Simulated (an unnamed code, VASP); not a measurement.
PtSe2: VASP beside the unnamed code

Contents of INCAR:

```
PREC     = Accurate       # precision mode
ENCUT    = 400            # plane-wave cutoff, eV
EDIFF    = 1E-6           # SCF threshold, eV
ISMEAR   = 0              # smearing method
SIGMA    = 0.04           # smearing width, eV
LREAL    = False          # projectors in reciprocal space
LASPH    = True           # aspherical terms in the spheres
NELM     = 120            # most SCF steps
ALGO     = Normal         # electronic algorithm
ISIF     = 2              # what is computed and relaxed
LWAVE    = False          # write WAVECAR
LCHARG   = False          # write CHGCAR
LDIPOL   = True         
IDIPOL   = 3            
DIPOL    = 0.5 0.5 0.629
GGA      = PE             # functional
NBANDS   = 18             # bands
GGA_COMPAT= False        
NELMDL   = -8
```

File KPOINTS:

```
regular mesh
0
Gamma
  12 12 1
```

POSCAR

```
PtSe2
1.0
    3.7494113301      0.0000000000      0.0000000000
   -1.8747056650      3.2470854611      0.0000000000
    0.0000000000      0.0000000000     24.0000000000
Se Pt
2 1
Direct
    0.0000000000      0.0000000000      0.5754662093
    0.3333333333      0.6666666667      0.6829143249
    0.6666666667      0.3333333333      0.6291277480
```

Input for the unnamed code:

```yaml
crystal:
  lattice:
    - [3.7494113301, 0.0, 0.0]
    - [-1.874705665, 3.2470854611, 0.0]
    - [0.0, 0.0, 24.0]
  atoms:
    - { symbol: Se, position: [0.0, 0.0, 0.5754662093] }
    - { symbol: Pt, position: [0.6666666667, 0.3333333333, 0.629127748] }
    - { symbol: Se, position: [0.3333333333, 0.6666666667, 0.6829143249] }
basis:
  ecutwfc: 420
kpoints:
  mp_grid: { grid: [12, 12, 1] }
hamiltonian:
  xc: pbe
  pseudopotentials: { kind: paw, paw: { folder: soft_1 } }
scf:
  occupations: { method: gaussian, width: 0.04 }
  n_extra_bands: 7
  max_iter: 160
output:
  forces: true
  eigenvalues: true
efield:
  axis: 3
  dipole_correction: true
```

Alike in both runs: task single point; functional PBE; k mesh 12 × 12 × 1; occupations gaussian, width 0.04 eV; no spin polarisation.

```csv
,VASP,unnamed code
version,VASP 6.6.1,unnamed code
potentials or method,"VASP PAW PBE potentials, release 64 (Se, Pt)","scalar-relativistic, plane waves, PAW"
plane-wave cutoff (eV),400,420
valence electrons in the cell,22,50
```

```csv
,VASP,unnamed code,unnamed code less VASP
gap on the k mesh at the Fermi level (eV),1.40,1.41,+0.009
least direct gap on the mesh (eV),1.55,1.56,+0.011
rms of the force components (eV/Å),0.097,0.097,0.0000
```

VASP's potentials hold 22 valence electrons a cell and the unnamed code's 50, so a difference there can come from the potentials and not from the codes.

Spin-orbit coupling is off throughout.

Run times:

|  | VASP | unnamed code |
| --- | --- | --- |
| wall time | not given | 9.2 s |
| run on | 1 core | 2 threads |
| processor | Intel Xeon (Emerald Rapids) | Arm Neoverse V2 |
| launch command | `mpirun -np 1 vasp_std > vasp.out` | `dft run input.yaml --threads 2 --pin off --max-ram 5120MiB --backend cpu --events-out ev --progress --plain --runs-dir out` |

Each run was timed once on a host shared with other jobs, which can slow it. A time includes anything else that the run computed. The unnamed code was a development build.
